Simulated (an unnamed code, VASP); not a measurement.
## One calculation of SnO, two programs

INCAR

```
PREC = Accurate
ENCUT = 520
EDIFF = 1E-6
ISMEAR = 0
SIGMA = 0.15
LREAL = False
LASPH = True
NELM = 80
ALGO = Normal
ISIF = 2
LWAVE = False
LCHARG = False
GGA = PS
NBANDS = 50
```

The input KPOINTS:

```
regular mesh
0
Gamma
  10 10 4
```

The input POSCAR:

```
SnO
1.0
    2.6910265907     -2.6910263660     -0.0067275659
    2.6910265907      2.6910263660      0.0067275659
    0.0000000000      0.0237569243      9.5027697182
Sn O
4 4
Direct
    0.7500077544      0.2499922456      0.8712316868
    0.2499922456      0.7500077544      0.1287683132
    0.7499922456      0.2500077544      0.3712316868
    0.2500077544      0.7499922456      0.6287683132
    0.2499958225      0.2500041775      0.2500000000
    0.7500041775      0.7499958225      0.7500000000
    0.2500041775      0.2499958225      0.7500000000
    0.7499958225      0.7500041775      0.2500000000
```

Input for the unnamed code:

```yaml
crystal:
  lattice:
    - [2.6910265907, -2.691026366, -0.0067275659]
    - [2.6910265907, 2.691026366, 0.0067275659]
    - [0.0, 0.0237569243, 9.5027697182]
  atoms:
    - { symbol: Sn, position: [0.7500077544, 0.2499922456, 0.8712316868] }
    - { symbol: Sn, position: [0.2499922456, 0.7500077544, 0.1287683132] }
    - { symbol: Sn, position: [0.7499922456, 0.2500077544, 0.3712316868] }
    - { symbol: Sn, position: [0.2500077544, 0.7499922456, 0.6287683132] }
    - { symbol: O, position: [0.2499958225, 0.2500041775, 0.25] }
    - { symbol: O, position: [0.7500041775, 0.7499958225, 0.75] }
    - { symbol: O, position: [0.2500041775, 0.2499958225, 0.75] }
    - { symbol: O, position: [0.7499958225, 0.7500041775, 0.25] }
basis:
  ecutwfc: 420
kpoints:
  mp_grid: { grid: [10, 10, 4] }
hamiltonian:
  xc: pbesol
scf:
  occupations: { method: gaussian, width: 0.15 }
output:
  forces: true
  stress: true
  eigenvalues: true
```

Change from the starting cell: strain +0.0050 x Voigt [0, 0, 0, 1, 0, 0], atoms carried along.

Alike in both runs: task single point; functional PBEsol; k mesh 10 × 10 × 4; occupations gaussian, width 0.15 eV; no spin polarisation.

|  | VASP | unnamed code |
| --- | --- | --- |
| version | VASP 6.6.1 | unnamed code |
| potentials or method | VASP PAW PBE potentials, release 64 (Sn_d, O) | scalar-relativistic, plane waves, PAW |
| plane-wave cutoff (eV) | 520 | 420 |
| valence electrons in the cell | 80 | 80 |

|  | VASP | unnamed code | unnamed code less VASP |
| --- | --- | --- | --- |
| gap on the k mesh at the Fermi level (eV) | none | none | - |
| pressure (GPa) | 0.2 | 0.0 | -0.24 |
| traceless stress, the component that is largest in VASP (GPa) | -0.28 | -0.27 | +0.006 |
| rms of the force components (eV/Å) | 0.040 | 0.014 | -0.0266 |

VASP's potentials were made for PBE, not for PBEsol. Atom by atom the forces differ by 0.035 eV/Å (rms over components). A gap of «none» marks a metal or a gap that the smearing closes. The unnamed code's warnings: near symmetry operation missed by atoms.

Run times:

- unnamed code: 52 s of wall time on 2 threads of an Intel Xeon at 2.5 GHz (Skylake/Cascade Lake), started by `dft run input.yaml --threads 2 --pin off --max-ram 5120MiB --backend cpu --events-out ev --progress --plain --runs-dir out`.

Each run was timed once on a shared host, so it is rough. A run may also have computed things that aren't shown. The unnamed code was a development build.
